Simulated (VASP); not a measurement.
Wanted: the native input for a VASP 6.6.1 run.

```
Task                   : single point
Functional             : PBE
Dispersion             : D3(BJ)
Potentials or basis    : VASP PAW PBE potentials, release 64 (Zn, O)
Cutoff                 : 520 eV
k mesh                 : 9 × 9 × 1
Occupations            : gaussian, width 0.02 eV
Spin                   : no spin polarisation
Dipole correction      : yes
Further INCAR settings : ALGO = Normal; EDIFF = 1e-06; NBANDS = 16; NELMDL = -8
```

The structure of ZnO lies in POSCAR:

```
ZnO
1.0
    3.4020000000      0.0000000000      0.0000000000
   -1.7010000000      2.9462184237      0.0000000000
    0.0000000000      0.0000000000     28.0000000000
Zn O
1 1
Direct
    0.3333333333      0.6666666667      0.5000000000
    0.6666666667      0.3333333333      0.5000000000
```

One way to write it, as run:

INCAR

```
SYSTEM = ZnO
ALGO = Normal ; DIPOL = 0.5 0.5 0.500
EDIFF = 1E-6 ; ENCUT = 520
GGA = PE ; GGA_COMPAT = .False.
IDIPOL = 3 ; ISIF = 2
ISMEAR = 0 ; IVDW = 12
LASPH = .True. ; LCHARG = .False.
LDIPOL = .True. ; LREAL = .False.
LWAVE = .False. ; NBANDS = 16
NELM = 120 ; NELMDL = -8
PREC = Accurate ; SIGMA = 0.02
```

KPOINTS

```
k-points
0
Gamma
  9 9 1
  0 0 0
```

Potentials or basis: VASP PAW PBE potentials, release 64 (Zn, O).

Run with:

```bash
$ cat potpaw_PBE.64/Zn/POTCAR potpaw_PBE.64/O/POTCAR > POTCAR
$ mpirun -np 1 vasp_std > vasp.out
```

Results of the run:

The band gap on the k mesh is 1.59 eV. The dispersion energy per atom is -0.075 eV.

It took 2.2 min on 1 thread of Intel Xeon 8481C (shared host), peak memory 0.41 GiB.
